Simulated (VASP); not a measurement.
# MnO (Fm-3m) in VASP: notebook

MnO is run at these levels: PBE, BLYP; tasks: single point.

Everything below comes from runs of VASP 6.6.1. Logs are shortened: lines on timing, memory, paths and dates and some standing lists are left out, and cuts for length are marked.

**1. The cell of the first run**

The structure is cubic, space group Fm-3m (No. 225). The conventional cell has a = 4.448 Å, b = 4.448 Å, c = 4.448 Å, α = 90.00°, β = 90.00°, γ = 90.00°. Within 2.9 Å of Mn (site symmetry m-3m) lie 6 O at 2.22 Å. Within 2.9 Å of O (site symmetry m-3m) lie 6 Mn at 2.22 Å.

**2. Single point, PBE, collinear spin, ferromagnetic start**

File INCAR:

```
SYSTEM = MnO
  PREC = Accurate
  ENCUT = 520
  EDIFF = 1E-6
  ISMEAR = 0
  SIGMA = 0.1
  LREAL = .False.
  LASPH = .True.
  NELM = 150
  ALGO = Normal
  ISIF = 2
  LWAVE = .False.
  LCHARG = .False.
  ISPIN = 2
  MAGMOM = 4 0
  LORBIT = 11
  LMAXMIX = 4
  GGA = PE
  NBANDS = 20
```

File KPOINTS:

```
regular mesh
0
Gamma
  6 6 6
  0 0 0
```

File POSCAR:

```
MnO
1.0
    0.0000000000      2.2239077028      2.2239077028
    2.2239077028      0.0000000000      2.2239077028
    2.2239077028      2.2239077028      0.0000000000
Mn O
1 1
Direct
    0.0000000000      0.0000000000      0.0000000000
    0.5000000000      0.5000000000      0.5000000000
```

Potentials or basis: VASP PAW PBE potentials, release 64 (Mn_pv, O).

Command:

```console
> cat potpaw_PBE.64/Mn_pv/POTCAR potpaw_PBE.64/O/POTCAR > POTCAR
> mpirun -np 1 vasp_std > vasp.out
```

OUTCAR:

```text
SYSTEM = MnO
   PREC = Accurate
   ENCUT = 520
   EDIFF = 1E-6
   ISMEAR = 0
   LREAL = .False.
   LASPH = .True.
   NELM = 150
   ISIF = 2
   ISPIN = 2
   LORBIT = 11
   GGA = PE

 ion  position               nearest neighbor table
   1  0.000  0.000  0.000-   2 2.22   2 2.22   2 2.22   2 2.22   2 2.22   2 2.22
   2  0.500  0.500  0.500-   1 2.22   1 2.22   1 2.22   1 2.22   1 2.22   1 2.22

  LATTYP: Found a face centered cubic cell.
 ALAT       =     4.4478154056

  Lattice vectors:

 A1 = (   0.0000000000,   2.2239077028,   2.2239077028)
 A2 = (   2.2239077028,   0.0000000000,   2.2239077028)
 A3 = (   2.2239077028,   2.2239077028,   0.0000000000)

Analysis of symmetry for initial positions (statically):
=====================================================================
 Subroutine PRICEL returns:
 Original cell was already a primitive cell.

 Routine SETGRP: Setting up the symmetry group for a
 face centered cubic supercell.

 Subroutine GETGRP returns: Found 48 space group operations
 (whereof 48 operations were pure point group operations)
 out of a pool of 48 trial point group operations.

The static configuration has the point symmetry O_h .

Analysis of symmetry for dynamics (positions and initial velocities):
=====================================================================
 Subroutine PRICEL returns:
 Original cell was already a primitive cell.

 Routine SETGRP: Setting up the symmetry group for a
 face centered cubic supercell.

 Subroutine GETGRP returns: Found 48 space group operations
 (whereof 48 operations were pure point group operations)
 out of a pool of 48 trial point group operations.

The dynamic configuration has the point symmetry O_h .

Analysis of structural, dynamic, and magnetic symmetry:
=====================================================================
 Subroutine PRICEL returns:
 Original cell was already a primitive cell.

 Routine SETGRP: Setting up the symmetry group for a
 face centered cubic supercell.

 Subroutine GETGRP returns: Found 48 space group operations
 (whereof 48 operations were pure point group operations)
 out of a pool of 48 trial point group operations.

The overall configuration has the point symmetry O_h .

 Subroutine INISYM returns: Found 48 space group operations
 (whereof 48 operations are pure point group operations),
 and found     1 'primitive' translations

----------------------------------------------------------------------------------------

                                     Primitive cell

  volume of cell :      21.9979

  direct lattice vectors                    reciprocal lattice vectors
     0.000000000  2.223907703  2.223907703    -0.224829474  0.224829474  0.224829474
     2.223907703  0.000000000  2.223907703     0.224829474 -0.224829474  0.224829474
     2.223907703  2.223907703  0.000000000     0.224829474  0.224829474 -0.224829474

  length of vectors
     3.145080435  3.145080435  3.145080435     0.389416073  0.389416073  0.389416073

  position of ions in fractional coordinates (direct lattice)
     0.000000000  0.000000000  0.000000000
     0.500000000  0.500000000  0.500000000

  ion indices of the primitive-cell ions
   primitive index   ion index
                 1           1
                 2           2

----------------------------------------------------------------------------------------

 KPOINTS: regular mesh

Automatic generation of k-mesh.
 Grid dimensions read from file:
 generate k-points for:    6    6    6

 Generating k-lattice:

  Cartesian coordinates                     Fractional coordinates (reciprocal lattice)
    -0.037471579  0.037471579  0.037471579     0.166666667  0.000000000  0.000000000
     0.037471579 -0.037471579  0.037471579     0.000000000  0.166666667  0.000000000
     0.037471579  0.037471579 -0.037471579     0.000000000  0.000000000  0.166666667

  Length of vectors
     0.064902679  0.064902679  0.064902679

  Shift w.r.t. Gamma in fractional coordinates (k-lattice)
     0.000000000  0.000000000  0.000000000

 Subroutine IBZKPT returns following result:
 ===========================================

 Found     16 irreducible k-points:

 Following reciprocal coordinates:
            Coordinates               Weight
  0.000000  0.000000  0.000000      1.000000
  0.166667  0.000000  0.000000      8.000000
  0.333333  0.000000  0.000000      8.000000
  0.500000  0.000000  0.000000      4.000000
  0.166667  0.166667  0.000000      6.000000
  0.333333  0.166667  0.000000     24.000000
[... 8 lines left out ...]
 -0.333333  0.333333  0.166667     24.000000
 -0.333333  0.500000  0.166667     12.000000
   k-points           NKPTS =     16   k-points in BZ     NKDIM =     16   number of bands    NBANDS=     20
   number of dos      NEDOS =    301   number of ions     NIONS =      2
   total plane-waves  NPLWV =  13824
   dimension x,y,z NGX =    24 NGY =   24 NGZ =   24
   dimension x,y,z NGXF=    48 NGYF=   48 NGZF=   48
   ions per type =               1   1
   NGX,Y,Z   is equivalent  to a cutoff of  12.69, 12.69, 12.69 a.u.
   NGXF,Y,Z  is equivalent  to a cutoff of  25.37, 25.37, 25.37 a.u.
 SYSTEM =  MnO
   PREC   = accura    normal or accurate (medium, high low for compatibility)
   ISTART =      0    job   : 0-new  1-cont  2-samecut
   ICHARG =      2    charge: 1-file 2-atom 10-const
   ISPIN  =      2    spin polarized calculation?
   LNONCOLLINEAR =      F non collinear calculations
   LSORBIT =      F    spin-orbit coupling
   LASPH  =      T    aspherical Exc in radial PAW
   ENCUT  =  520.0 eV  38.22 Ry    6.18 a.u.   5.85  5.85  5.85*2*pi/ulx,y,z
   NELM   =    150;   NELMIN=  2; NELMDL= -5     # of ELM steps
   EDIFF  = 0.1E-05   stopping-criterion for ELM
   LREAL  =      F    real-space projection
   EDIFFG = 0.1E-04   stopping-criterion for IOM
   NSW    =      0    number of steps for IOM
   IBRION =     -1    ionic relax: 0-MD 1-quasi-New 2-CG
   NFREE  =      0    steps in history (QN), initial steepest desc. (CG)
   ISIF   =      2    stress and relaxation
   ISYM   =      2    0-nonsym 1-usesym 2-fastsym
   POTIM  = 0.5000    time-step for ionic-motion
   TEBEG  =    0.0;   TEEND  =   0.0 temperature during run
   PSTRESS=    0.0 pullay stress
   NELECT =      19.0000    total number of electrons
   NUPDOWN=      -1.0000    fix difference up-down
   EMIN   =  10.00;   EMAX   =-10.00  energy-range for DOS
   EFERMI =   0.00;   METHOD = LEGACY
   ISMEAR =     0;   SIGMA  =   0.10  broadening in eV -4-tet -1-fermi 0-gaus
   EFERMI_NEDOS =   21; number of points for ismear=-14 and -15
   IALGO  =     38    algorithm
   IMIX   =      4    mixing-type and parameters
     AMIX     =   0.40;   BMIX     =  1.00
     AMIX_MAG =   1.60;   BMIX_MAG =  1.00
  volume/ion in A,a.u.               =      11.00        74.22
  Fermi-wavevector in a.u.,A,eV,Ry     =   1.559071  2.946217 33.071721  2.430703
  Thomas-Fermi vector in A             =   2.662483
   LORBIT       =     11    0 simple, 1 ext, 2 COOP (PROOUT), +10 PAW based schemes
   GGA     = PE    functional components
   LHFCALC =     F    Hartree Fock is set to
   AEXX    =    0.0000 exact exchange contribution
   IVDW    =     0    specifies the selected vdW correction
   LEPSILON=     F    determine dielectric tensor
   LRPA    =     F    only Hartree local field effects (RPA)
 spin polarized calculation
 Gauss-broadening in eV      SIGMA  =   0.10
  energy-cutoff  :      520.00
  volume of cell :       22.00
 maximum number of plane-waves:       609
   NGX = 11   NGY = 11   NGZ = 11

 number of electron      18.9999991 magnetization       4.7154869

 Free energy of the ion-electron system (eV)
  ---------------------------------------------------
  ext. energy  EPLUGINS =         0.00000000
  ---------------------------------------------------
  free energy    TOTEN  =       -16.41634772 eV

  energy without entropy =      -16.41477404  energy(sigma->0) =      -16.41556088

 E-fermi :   7.5054     XC(G=0): -11.8623

 val. band max:        7.4127268486   @ k =   0.5000   0.3333   0.0000
 cond. band min:       7.6669099948   @ k =  -0.3333   0.1667   0.0000
 fundamental gap:      0.2541831462
 Fermi energy:         7.5053724566

 spin component 1

 k-point     1 :       0.0000    0.0000    0.0000
  band No.  band energies     occupation
      1     -42.8524      1.00000
      2     -42.8524      1.00000
      3     -42.8524      1.00000
      4     -12.7507      1.00000
      5       3.7646      1.00000
      6       3.7646      1.00000
[... 12 lines left out ...]
     19      27.2148      0.00000
     20      27.2148      0.00000
[... 323 lines left out ...]
 k-point    16 :      -0.3333    0.5000    0.1667
  band No.  band energies     occupation
      1     -42.9008      1.00000
      2     -42.8840      1.00000
      3     -42.8761      1.00000
      4     -11.7427      1.00000
      5       0.7841      1.00000
      6       1.5847      1.00000
[... 12 lines left out ...]
     19      32.9482      0.00000
     20      35.0464      0.00000
 Fermi energy:         7.5053724566

 spin component 2

 k-point     1 :       0.0000    0.0000    0.0000
  band No.  band energies     occupation
      1     -38.2275      1.00000
      2     -38.2275      1.00000
      3     -38.2275      1.00000
      4     -12.3323      1.00000
      5       4.1275      1.00000
      6       4.1275      1.00000
[... 12 lines left out ...]
     19      29.5345      0.00000
     20      29.5345      0.00000
[... 323 lines left out ...]
 k-point    16 :      -0.3333    0.5000    0.1667
  band No.  band energies     occupation
      1     -38.2880      1.00000
      2     -38.2668      1.00000
      3     -38.2572      1.00000
      4     -11.3468      1.00000
      5       1.4040      1.00000
      6       2.3344      1.00000
[... 12 lines left out ...]
     19      34.1803      0.00000
     20      35.6503      0.00000

------------------------ aborting loop because EDIFF is reached ----------------------------------------

  FORCE on cell =-STRESS in cart. coord.  units (eV):
  Direction    XX          YY          ZZ          XY          YZ          ZX
  --------------------------------------------------------------------------------------
  -------------------------------------------------------------------------------------
  Total       -0.1910449     -0.1910449     -0.1910449      0.0000000      0.0000000     -0.0000000
  in kB      -13.9144410    -13.9144410    -13.9144410      0.0000000      0.0000000     -0.0000000
  external PRESSURE =     -13.9144410 kB  Pullay stress =       0.0000000 kB

 VOLUME and BASIS-vectors are now :
 -----------------------------------------------------------------------------
  energy-cutoff  :      520.00
  volume of cell :       22.00
      direct lattice vectors                 reciprocal lattice vectors
     0.000000000  2.223907703  2.223907703    -0.224829474  0.224829474  0.224829474
     2.223907703  0.000000000  2.223907703     0.224829474 -0.224829474  0.224829474
     2.223907703  2.223907703  0.000000000     0.224829474  0.224829474 -0.224829474

 POSITION                                       TOTAL-FORCE (eV/Angst)
 -----------------------------------------------------------------------------------
      0.00000      0.00000      0.00000        -0.000000      0.000000      0.000000
      2.22391      2.22391      2.22391         0.000000     -0.000000     -0.000000
 -----------------------------------------------------------------------------------
    total drift:                                0.000000     -0.000000     -0.000000

  FREE ENERGIE OF THE ION-ELECTRON SYSTEM (eV)
  ---------------------------------------------------
  free  energy   TOTEN  =       -16.4163477207 eV

  energy  without entropy=      -16.4147740375  energy(sigma->0) =      -16.41556088

 total charge

# of ion       s       p       d       tot
------------------------------------------
    1        0.203   6.175   4.976  11.353
    2        1.562   3.410   0.000   4.972
--------------------------------------------------
tot          1.764   9.585   4.976  16.325

 magnetization (x)

# of ion       s       p       d       tot
------------------------------------------
    1        0.035   0.026   4.235   4.295
    2        0.030   0.159   0.000   0.189
--------------------------------------------------
tot          0.065   0.184   4.235   4.484
```

Run time: 13 s. Hardware: 1 thread of Intel Xeon Platinum 8259CL at 2.50GHz (Skylake/Cascade Lake), shared host; peak memory 0.15 GiB.

What came out:

- Free energy: -16.4163 eV
- Pressure: -1.4 GPa
- Net moment: 4.72 μB per cell
- Site moments: Mn +4.29; O +0.19 μB
- Valence electrons inside the program's atomic spheres: Mn 11.35; O 4.97

Levels at points of the mesh, in eV from the Fermi level:
Spin up:
| k point | band 8 | band 9 | band 10 | band 11 | band 12 | band 13 | band 14 | band 15 | band 16 | band 17 |
| --- | --- | --- | --- | --- | --- | --- | --- | --- | --- | --- |
| (0.00, 0.00, 0.00) | -3.20 | -3.20 | -3.20 | -2.67 | -2.67 | -0.51 | 14.00 | 16.34 | 16.34 | 16.34 |
| (0.50, 0.00, 0.00) | -2.31 | -2.31 | -1.87 | 0.21 | 0.21 | 3.50 | 7.73 | 11.89 | 11.89 | 18.48 |
| (0.50, 0.50, 0.00) | -4.19 | -2.25 | -2.03 | -2.03 | -1.91 | 5.03 | 7.82 | 10.43 | 13.66 | 13.66 |
Spin down:
```csv
k point,band 3,band 4,band 5,band 6,band 7,band 8,band 9,band 10,band 11,band 12
"(0.00, 0.00, 0.00)",-45.73,-19.84,-3.38,-3.38,-3.38,0.73,0.73,0.73,0.78,1.35
"(0.50, 0.00, 0.00)",-45.74,-18.89,-7.37,-4.85,-4.85,1.90,1.95,1.95,3.61,3.61
"(0.50, 0.50, 0.00)",-45.76,-18.92,-6.42,-4.35,-4.35,-0.84,1.94,2.13,2.38,2.38
```

Caveat: the k points lie up to 0.41 Å⁻¹ apart; a cell with one magnetic atom can't hold antiferromagnetic order, which such compounds often take; semilocal functionals often make such compounds metallic where correlation or magnetic order opens a gap, which also shifts bond lengths. With open d or f shells a metallic result of PBE can be an artefact of self-interaction; +U or a hybrid may open a gap.

**3. Single point, PBE, collinear spin, ferromagnetic start**

File INCAR:

```
PREC = Accurate
ENCUT = 520
EDIFF = 1E-7
ISMEAR = 0
SIGMA = 0.1
LREAL = False
LASPH = True
NELM = 150
ALGO = Normal
ISIF = 2
LWAVE = False
LCHARG = False
ISPIN = 2
MAGMOM = 4.42 0.24
LORBIT = 11
LMAXMIX = 4
GGA = PE
NBANDS = 20
```

File KPOINTS:

```
Automatic mesh
0
Gamma
  6 6 6
```

POSCAR is that of step 2.

Potentials or basis: VASP PAW PBE potentials, release 64 (Mn_pv, O).

Command:

```console
> cat potpaw_PBE.64/Mn_pv/POTCAR potpaw_PBE.64/O/POTCAR > POTCAR
> mpirun -np 1 vasp_std > vasp.out
```

It took 14 s on 1 thread of Intel Xeon Platinum 8259CL at 2.50GHz (Skylake/Cascade Lake), shared host; peak memory 0.15 GiB.

The run converged. Its results:

| Property | Result |
| --- | --- |
| Free energy | -16.4163 eV |
| Pressure | -1.4 GPa |
| Net moment | 4.72 μB per cell |
| Site moments | Mn +4.29; O +0.19 μB |
| Valence electrons inside the program's atomic spheres | Mn 11.35; O 4.97 |

Levels at points of the mesh, in eV from the Fermi level:
Spin up:
```
           k point  band 9  band 10  band 11  band 12  band 13  band 14  band 15  band 16
(0.00, 0.00, 0.00)   -3.20    -3.20    -2.67    -2.67    -0.51    14.00    16.34    16.34
(0.50, 0.00, 0.00)   -2.31    -1.87     0.21     0.21     3.50     7.73    11.89    11.89
(0.50, 0.50, 0.00)   -2.25    -2.03    -2.03    -1.91     5.03     7.82    10.43    13.66
```
Spin down:
```
           k point  band 5  band 6  band 7  band 8  band 9  band 10
(0.00, 0.00, 0.00)   -3.38   -3.38   -3.38    0.73    0.73     0.73
(0.50, 0.00, 0.00)   -7.37   -4.85   -4.85    1.90    1.95     1.95
(0.50, 0.50, 0.00)   -6.42   -4.35   -4.35   -0.84    1.94     2.13
```

Caveat: the k points lie up to 0.41 Å⁻¹ apart; a cell with one magnetic atom can't hold antiferromagnetic order, which such compounds often take; semilocal functionals often make such compounds metallic where correlation or magnetic order opens a gap, which also shifts bond lengths. With open d or f shells a metallic result of PBE can be an artefact of self-interaction; +U or a hybrid may open a gap.

**4. Single point, PBE**

File INCAR:

```
ALGO = Normal
EDIFF = 1E-6
ENCUT = 600
GGA = PE
GGA_COMPAT = F
ISIF = 2
ISMEAR = 0
LASPH = T
LCHARG = F
LREAL = F
LWAVE = F
NBANDS = 16
NELECT = 18.75
NELM = 120
PREC = Accurate
SIGMA = 0.1
```

File KPOINTS:

```
k-points
0
Gamma
  4 4 4
```

POSCAR is that of step 3.

Command:

```console
> cat potpaw_PBE.64/Mn_pv/POTCAR potpaw_PBE.64/O/POTCAR > POTCAR
> mpirun -np 1 vasp_std > vasp.out
```

Run time: 7 s. Hardware: 1 thread of Intel Xeon Platinum 8488C (Sapphire Rapids), shared host; peak memory 0.15 GiB.

Results (log left out):

| Item | Value |
| --- | --- |
| Free energy | -15.9853 eV |

Levels at points of the mesh, in eV from the Fermi level:
```
           k point  band 6  band 7  band 8  band 9  band 10  band 11  band 12  band 13
(0.00, 0.00, 0.00)   -3.30   -3.30   -1.06   -1.06    -1.06    -0.55    -0.55     0.91
(0.50, 0.00, 0.00)   -5.06   -5.06   -0.14   -0.14     0.07     1.77     1.77     4.97
(0.50, 0.50, 0.00)   -4.22   -4.22   -2.13   -0.11     0.16     0.17     0.17     6.74
```

Caveat: the k points lie up to 0.61 Å⁻¹ apart; the cell carries a net charge on a neutralising background, which shifts energy and pressure; the cell is charged against a uniform background, so pressure and absolute levels hang on convention; an odd number of electrons without spin polarisation forces a metal; a magnetic or distorted state may lie lower; the run has no spin polarisation; semilocal functionals often make such compounds metallic where correlation or magnetic order opens a gap, which also shifts bond lengths.

(Continued in part 2 of 2.)
